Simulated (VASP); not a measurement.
Wanted: the native input for a VASP 6.6.1 run.

- Task: relaxation of the atoms
- Functional: LDA
- Potentials or basis: VASP PAW LDA potentials, release 64 (Pd)
- Cutoff: 520 eV
- k mesh: 8 × 8 × 1
- Occupations: gaussian, width 0.1 eV
- Spin: no spin polarisation
- Dipole correction: yes
- Atoms held fixed (from 0): [0, 1, 2, 3]
- Further INCAR settings: ALGO = Normal; EDIFF = 1e-06; IBRION = 2; EDIFFG = -0.03; NSW = 90

The structure of Pd lies in POSCAR:

```
Pd
1.0
    3.8389498098      0.0000000000      0.0000000000
    0.0000000000      3.8389498098      0.0000000000
    0.0000000000      0.0000000000     22.7584247147
Pd
8
Selective dynamics
Direct
    0.0000000000      0.5000000000      0.3734880646  F F F
    0.5000000000      0.0000000000      0.3734880646  F F F
    0.5000000000      0.5000000000      0.4578293549  F F F
    0.0000000000      0.0000000000      0.4578293549  F F F
    0.0000000000      0.5000000000      0.5421706451  T T T
    0.5000000000      0.0000000000      0.5421706451  T T T
    0.5000000000      0.5000000000      0.6265119354  T T T
    0.0000000000      0.0000000000      0.6265119354  T T T
```

These files were run (other wordings do the same):

INCAR

```
PREC = Accurate
ENCUT = 520
EDIFF = 1E-6
ISMEAR = 0
SIGMA = 0.1
LREAL = F
LASPH = T
NELM = 100
ALGO = Normal
ISIF = 2
LWAVE = F
LCHARG = F
LDIPOL = T
IDIPOL = 3
DIPOL = 0.5 0.5 0.500
IBRION = 2
NSW = 90
EDIFFG = -0.03
KPAR = 2
```

KPOINTS

```
regular mesh
0
Gamma
  8 8 1
```

Potentials or basis: VASP PAW LDA potentials, release 64 (Pd).

Launch:

```console
$ cat potpaw_LDA.64/Pd/POTCAR > POTCAR
$ mpirun -np 2 vasp_std > vasp.out
```

Results of the run:

The energy gained by relaxing is 1.0 meV/atom. The ionic steps are 5 and the band gap on the k mesh is zero (bands 40 and 41 overlap by 0.37 eV).

Wall time 18 min on 2 MPI ranks on Intel(R) Xeon(R) Platinum 8488C (Sapphire Rapids), on a shared host, peak memory 0.41 GiB a rank.
